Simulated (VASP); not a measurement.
# CrSeS in VASP: settings compared

Aim: see how the results for CrSeS move with the level of theory and the settings. Levels: PBE, PBEsol, LDA, r2SCAN. Tasks: relaxation of cell and atoms.

Program: VASP 6.6.1. These are calculated values, not measurements. Logs are shortened: lines on timing, memory, paths and dates and some standing lists are left out, and cuts for length are marked.

## Step 1: The cell of the first run

The cell holds a slab with vacuum, 3 atoms: a = 3.307 Å, b = 3.307 Å, c = 18.000 Å, α = 90.00°, β = 90.00°, γ = 120.00°.

## Step 2: Relaxation of cell and atoms, PBE

File INCAR:

```
SYSTEM = CrSeS
PREC = Accurate
ENCUT = 500
EDIFF = 1E-7
ISMEAR = -1
SIGMA = 0.02
LREAL = .FALSE.
LASPH = .TRUE.
NELM = 120
ALGO = Normal
ISIF = 3
LWAVE = .FALSE.
LCHARG = .FALSE.
LDIPOL = .TRUE.
IDIPOL = 3
DIPOL = 0.5 0.5 0.500
GGA = PE
IBRION = 2
NSW = 80
EDIFFG = -0.005
GGA_COMPAT = .FALSE.
NELMIN = 4
NELMDL = -8
LATTICE_CONSTRAINTS = .TRUE. .TRUE. .FALSE.
```

File KPOINTS:

```
Automatic mesh
0
G
  12 12 1
  0 0 0
```

File POSCAR:

```
CrSeS
1.0
    3.3069510950      0.0000000000      0.0000000000
   -1.6534755475      2.8639036573      0.0000000000
    0.0000000000      0.0000000000     18.0000000000
Cr S Se
1 1 1
Direct
    0.3333333333      0.6666666667      0.5000000000
    0.6666666667      0.3333333333      0.5896898372
    0.6666666667      0.3333333333      0.4103101628
```

Potentials or basis: VASP PAW PBE potentials, release 64 (Cr_pv, S, Se).

Started as:

```bash
$ cat potpaw_PBE.64/Cr_pv/POTCAR potpaw_PBE.64/S/POTCAR potpaw_PBE.64/Se/POTCAR > POTCAR
$ mpirun -np 1 vasp_std > vasp.out
```

OUTCAR:

```text
SYSTEM = CrSeS
   PREC = Accurate
   ENCUT = 500
   EDIFF = 1E-7
   ISMEAR = -1
   LREAL = .FALSE.
   LASPH = .TRUE.
   NELM = 120
   ISIF = 3
   GGA = PE
   IBRION = 2
   NSW = 80
   EDIFFG = -0.005
   NELMIN = 4
   NELMDL = -8

 ion  position               nearest neighbor table
   1  0.333  0.667  0.500-   2 2.50   3 2.50   2 2.50   3 2.50   2 2.50   3 2.50
   2  0.667  0.333  0.590-   1 2.50   1 2.50   1 2.50
   3  0.667  0.333  0.410-   1 2.50   1 2.50   1 2.50

  LATTYP: Found a hexagonal cell.
 ALAT       =     3.3069510950
 C/A-ratio  =     5.4430801917

  Lattice vectors:

 A1 = (   3.3069510950,   0.0000000000,   0.0000000000)
 A2 = (  -1.6534755475,   2.8639036573,   0.0000000000)
 A3 = (   0.0000000000,   0.0000000000,  18.0000000000)

Analysis of symmetry for initial positions (statically):
=====================================================================
 Subroutine PRICEL returns:
 Original cell was already a primitive cell.

 Routine SETGRP: Setting up the symmetry group for a
 hexagonal supercell.

 Subroutine GETGRP returns: Found  6 space group operations
 (whereof  6 operations were pure point group operations)
 out of a pool of 24 trial point group operations.

The static configuration has the point symmetry C_3v.

Analysis of symmetry for dynamics (positions and initial velocities):
=====================================================================
 Subroutine PRICEL returns:
 Original cell was already a primitive cell.

 Routine SETGRP: Setting up the symmetry group for a
 hexagonal supercell.

 Subroutine GETGRP returns: Found  6 space group operations
 (whereof  6 operations were pure point group operations)
 out of a pool of 24 trial point group operations.

The dynamic configuration has the point symmetry C_3v.

 Subroutine INISYM returns: Found  6 space group operations
 (whereof  6 operations are pure point group operations),
 and found     1 'primitive' translations

----------------------------------------------------------------------------------------

                                     Primitive cell

  volume of cell :     170.4742

  direct lattice vectors                    reciprocal lattice vectors
     3.306951095  0.000000000  0.000000000     0.302393344  0.174586879  0.000000000
    -1.653475548  2.863903657  0.000000000     0.000000000  0.349173757  0.000000000
     0.000000000  0.000000000 18.000000000     0.000000000  0.000000000  0.055555556

  length of vectors
     3.306951095  3.306951095 18.000000000     0.349173757  0.349173757  0.055555556

  position of ions in fractional coordinates (direct lattice)
     0.333333333  0.666666667  0.500000000
     0.666666667  0.333333333  0.589689837
     0.666666667  0.333333333  0.410310163

  ion indices of the primitive-cell ions
   primitive index   ion index
                 1           1
                 2           2
                 3           3

----------------------------------------------------------------------------------------

 KPOINTS: Automatic mesh

Automatic generation of k-mesh.
 Grid dimensions read from file:
 generate k-points for:   12   12    1

 Generating k-lattice:

  Cartesian coordinates                     Fractional coordinates (reciprocal lattice)
     0.025199445  0.014548907  0.000000000     0.083333333  0.000000000  0.000000000
     0.000000000  0.029097813  0.000000000     0.000000000  0.083333333  0.000000000
     0.000000000  0.000000000  0.055555556     0.000000000  0.000000000  1.000000000

  Length of vectors
     0.029097813  0.029097813  0.055555556

  Shift w.r.t. Gamma in fractional coordinates (k-lattice)
     0.000000000  0.000000000  0.000000000

 Subroutine IBZKPT returns following result:
 ===========================================

 Found     19 irreducible k-points:

 Following reciprocal coordinates:
            Coordinates               Weight
  0.000000  0.000000  0.000000      1.000000
  0.083333  0.000000  0.000000      6.000000
  0.166667  0.000000  0.000000      6.000000
  0.250000  0.000000  0.000000      6.000000
  0.333333  0.000000  0.000000      6.000000
  0.416667  0.000000  0.000000      6.000000
[... 11 lines left out ...]
  0.333333  0.250000  0.000000     12.000000
  0.333333  0.333333  0.000000      2.000000
   k-points           NKPTS =     19   k-points in BZ     NKDIM =     19   number of bands    NBANDS=     16
   number of dos      NEDOS =    301   number of ions     NIONS =      3
   total plane-waves  NPLWV =  80640
   dimension x,y,z NGX =    24 NGY =   24 NGZ =  140
   dimension x,y,z NGXF=    48 NGYF=   48 NGZF=  280
   ions per type =               1   1   1
   NGX,Y,Z   is equivalent  to a cutoff of  12.07, 12.07, 12.93 a.u.
   NGXF,Y,Z  is equivalent  to a cutoff of  24.13, 24.13, 25.86 a.u.
 SYSTEM =  CrSeS
   PREC   = accura    normal or accurate (medium, high low for compatibility)
   ISTART =      0    job   : 0-new  1-cont  2-samecut
   ICHARG =      2    charge: 1-file 2-atom 10-const
   ISPIN  =      1    spin polarized calculation?
   LNONCOLLINEAR =      F non collinear calculations
   LSORBIT =      F    spin-orbit coupling
   LASPH  =      T    aspherical Exc in radial PAW
   ENCUT  =  500.0 eV  36.75 Ry    6.06 a.u.   6.03  6.03 32.82*2*pi/ulx,y,z
   NELM   =    120;   NELMIN=  4; NELMDL= -8     # of ELM steps
   EDIFF  = 0.1E-06   stopping-criterion for ELM
   LREAL  =      F    real-space projection
   EDIFFG = -.5E-02   stopping-criterion for IOM
   NSW    =     80    number of steps for IOM
   IBRION =      2    ionic relax: 0-MD 1-quasi-New 2-CG
   NFREE  =      1    steps in history (QN), initial steepest desc. (CG)
   ISIF   =      3    stress and relaxation
   ISYM   =      2    0-nonsym 1-usesym 2-fastsym
   POTIM  = 0.5000    time-step for ionic-motion
   TEBEG  =    0.0;   TEEND  =   0.0 temperature during run
   PSTRESS=    0.0 pullay stress
   NELECT =      24.0000    total number of electrons
   NUPDOWN=      -1.0000    fix difference up-down
   EMIN   =  10.00;   EMAX   =-10.00  energy-range for DOS
   EFERMI =   0.00;   METHOD = LEGACY
   ISMEAR =    -1;   SIGMA  =   0.02  broadening in eV -4-tet -1-fermi 0-gaus
   EFERMI_NEDOS =   21; number of points for ismear=-14 and -15
   IALGO  =     38    algorithm
   IMIX   =      4    mixing-type and parameters
     AMIX     =   0.40;   BMIX     =  1.00
     AMIX_MAG =   1.60;   BMIX_MAG =  1.00
  volume/ion in A,a.u.               =      56.82       383.47
  Fermi-wavevector in a.u.,A,eV,Ry     =   0.851646  1.609377  9.868314  0.725301
  Thomas-Fermi vector in A             =   1.967811
   LORBIT       =      0    0 simple, 1 ext, 2 COOP (PROOUT), +10 PAW based schemes
   GGA     = PE    functional components
   LHFCALC =     F    Hartree Fock is set to
   AEXX    =    0.0000 exact exchange contribution
   IVDW    =     0    specifies the selected vdW correction
   LEPSILON=     F    determine dielectric tensor
   LRPA    =     F    only Hartree local field effects (RPA)
 conjugate gradient relaxation of ions
 non-spin polarized calculation
  energy-cutoff  :      500.00
  volume of cell :      170.47
 maximum number of plane-waves:      4378
   NGX = 13   NGY = 13   NGZ = 65

--------------------------------------- Ionic step        1  -------------------------------------------

 number of electron      23.9999983 magnetization

 Free energy of the ion-electron system (eV)
  ---------------------------------------------------
  ext. energy  EPLUGINS =         0.00000000
  ---------------------------------------------------
  free energy    TOTEN  =       -18.28588360 eV

  energy without entropy =      -18.28588360  energy(sigma->0) =      -18.28588360

------------------------ aborting loop because EDIFF is reached ----------------------------------------

  FORCE on cell =-STRESS in cart. coord.  units (eV):
  Direction    XX          YY          ZZ          XY          YZ          ZX
  --------------------------------------------------------------------------------------
  -------------------------------------------------------------------------------------
  Total       -4.8083836     -4.8083836     -5.7038161      0.0000000      0.0000000      0.0000000
  in kB      -45.1909021    -45.1909021    -53.6064950      0.0000000      0.0000000      0.0000000
  external PRESSURE =     -47.9960997 kB  Pullay stress =       0.0000000 kB
[... 18 lines left out ...]
  FREE ENERGIE OF THE ION-ELECTRON SYSTEM (eV)
  ---------------------------------------------------
  free  energy   TOTEN  =       -18.2858835968 eV

  energy  without entropy=      -18.2858835952  energy(sigma->0) =      -18.28588360

 dipolmoment           0.000000      0.000000     -0.000752 electrons x Angstroem

--------------------------------------- Ionic step        2  -------------------------------------------

 number of electron      24.0000005 magnetization

------------------------ aborting loop because EDIFF is reached ----------------------------------------

  FORCE on cell =-STRESS in cart. coord.  units (eV):
  Direction    XX          YY          ZZ          XY          YZ          ZX
  --------------------------------------------------------------------------------------
  -------------------------------------------------------------------------------------
  Total        2.0406435      2.0406435      0.6716779      0.0000000      0.0000000     -0.0000000
  in kB       22.5278477     22.5278477      7.4150418      0.0000000      0.0000000     -0.0000000
  external PRESSURE =      17.4902457 kB  Pullay stress =       0.0000000 kB
[... 55 lines left out ...]
  FREE ENERGIE OF THE ION-ELECTRON SYSTEM (eV)
  ---------------------------------------------------
  free  energy   TOTEN  =       -18.8387751480 eV

  energy  without entropy=      -18.8387751480  energy(sigma->0) =      -18.83877515

[... ionic steps 4 to 11 ...]

--------------------------------------- Ionic step       12  -------------------------------------------

 number of electron      23.9999983 magnetization

------------------------ aborting loop because EDIFF is reached ----------------------------------------

  FORCE on cell =-STRESS in cart. coord.  units (eV):
  Direction    XX          YY          ZZ          XY          YZ          ZX
  --------------------------------------------------------------------------------------
  -------------------------------------------------------------------------------------
  Total        0.0188921      0.0188921     -0.0344883      0.0000000      0.0000000      0.0000000
  in kB        0.1988544      0.1988544     -0.3630160      0.0000000      0.0000000      0.0000000
  external PRESSURE =       0.0115643 kB  Pullay stress =       0.0000000 kB
[... 59 lines left out ...]
  energy  without entropy=      -18.8500487752  energy(sigma->0) =      -18.85004878

--------------------------------------- Ionic step       14  -------------------------------------------

 number of electron      23.9999983 magnetization

 dipolmoment           0.000000      0.000000      0.038012 electrons x Angstroem

 Free energy of the ion-electron system (eV)
  ---------------------------------------------------
  ext. energy  EPLUGINS =         0.00000000
  ---------------------------------------------------
  free energy    TOTEN  =       -18.85005986 eV

  energy without entropy =      -18.85005986  energy(sigma->0) =      -18.85005986

 E-fermi :  -1.2060     XC(G=0):  -4.2637

 val. band max:       -1.6143846733   @ k =   0.0000   0.0000   0.0000
 cond. band min:      -0.7815715778   @ k =   0.3333   0.3333   0.0000
 fundamental gap:      0.8328130955
 Fermi energy:        -1.2060410207

 k-point     1 :       0.0000    0.0000    0.0000
  band No.  band energies     occupation
      1     -44.5723      2.00000
      2     -44.5057      2.00000
      3     -44.5057      2.00000
      4     -16.4342      2.00000
      5     -14.9973      2.00000
      6      -7.1738      2.00000
[... 8 lines left out ...]
     15       1.5002      0.00000
     16       1.5002      0.00000
[... 327 lines left out ...]
      2     -44.5699      2.00000
      3     -44.5516      2.00000
      4     -13.8811      2.00000
      5     -13.1836      2.00000
      6      -6.4691      2.00000
[... 8 lines left out ...]
     15       0.3941      0.00000
     16       1.7762      0.00000

------------------------ aborting loop because EDIFF is reached ----------------------------------------

 vacuum level on the upper side and lower side of the slab       (xc-potential included)         0.293        -0.496

  FORCE on cell =-STRESS in cart. coord.  units (eV):
  Direction    XX          YY          ZZ          XY          YZ          ZX
  --------------------------------------------------------------------------------------
  -------------------------------------------------------------------------------------
  Total        0.0087022      0.0087022     -0.0206641      0.0000000      0.0000000      0.0000000
  in kB        0.0915632      0.0915632     -0.2174246      0.0000000      0.0000000      0.0000000
  external PRESSURE =      -0.0114327 kB  Pullay stress =       0.0000000 kB

 VOLUME and BASIS-vectors are now :
 -----------------------------------------------------------------------------
  energy-cutoff  :      500.00
  volume of cell :      152.27
      direct lattice vectors                 reciprocal lattice vectors
     3.125418001  0.000000000  0.000000000     0.319957202  0.184727377  0.000000000
    -1.562709000  2.706691386  0.000000000     0.000000000  0.369454754  0.000000000
     0.000000000  0.000000000 18.000000000     0.000000000  0.000000000  0.055555556
[... 9 lines left out ...]
  FREE ENERGIE OF THE ION-ELECTRON SYSTEM (eV)
  ---------------------------------------------------
  free  energy   TOTEN  =       -18.8500598650 eV

  energy  without entropy=      -18.8500598650  energy(sigma->0) =      -18.85005986

 reached required accuracy - stopping structural energy minimisation

 vacuum level on the upper side and lower side of the slab         4.241         3.430
```

Run time: 5.3 min. Hardware: 1 thread of Intel Xeon 6975P-C (Granite Rapids), shared host; peak memory 0.31 GiB.

Results:

| Item | Value |
| --- | --- |
| Free energy | -18.8501 eV |
| Relaxed cell | a = 3.125 Å, b = 3.125 Å, c = 18.000 Å, α = 90.00°, β = 90.00°, γ = 120.00° |
| Space group after relaxing (to 0.1 Å) | P3m1 (No. 156) |
| Energy gained by relaxing | 188.1 meV/atom |
| Ionic steps | 14 |
| Largest force after relaxing | 0.004 eV/Å |
| Band gap on the k mesh | 0.83 eV (least direct gap 0.85 eV) |

Forces in eV/Å, atoms in the order of the input:
```
Cr   0.000  0.000 -0.002
S    0.000  0.000 -0.002
Se   0.000  0.000  0.004
```

The path:
```
step  energy change (eV)  largest force (eV/Å)  pressure (GPa)  volume (Å³)
   1              0.0000                2.5017           -4.80       170.47
   2             -0.5160                0.3902            1.75       145.13
   3             -0.5529                0.3789            0.00       149.61
   4             -0.5526                0.3154            0.12       149.21
   5             -0.5611                0.2248            0.09       150.92
   6             -0.5612                0.2701            0.09       151.12
   7             -0.5638                0.0651           -0.15       152.79
   8             -0.5640                0.0486           -0.12       152.44
   9             -0.5640                0.0522           -0.10       152.40
  10             -0.5642                0.0174            0.02       152.15
  11             -0.5642                0.0126            0.00       152.21
  12             -0.5642                0.0131            0.00       152.21
  13             -0.5642                0.0136            0.00       152.22
  14             -0.5642                0.0042            0.00       152.27
```

Final structure:
```yaml
crystal:
  lattice:
    - [3.12542, 0.00000, 0.00000]
    - [-1.56271, 2.70669, 0.00000]
    - [0.00000, 0.00000, 18.00000]
  atoms:
    - { symbol: Cr, position: [0.33333, 0.66667, 0.50350] }
    - { symbol: S, position: [0.66667, 0.33333, 0.58273] }
    - { symbol: Se, position: [0.66667, 0.33333, 0.41377] }
```

Caveat: the relaxation moved the vacuum too, so the length across it says nothing of the material. Spin polarisation is off, so any magnetic state and its effect on volume and gap are missing.

[end of part 1 of 2]
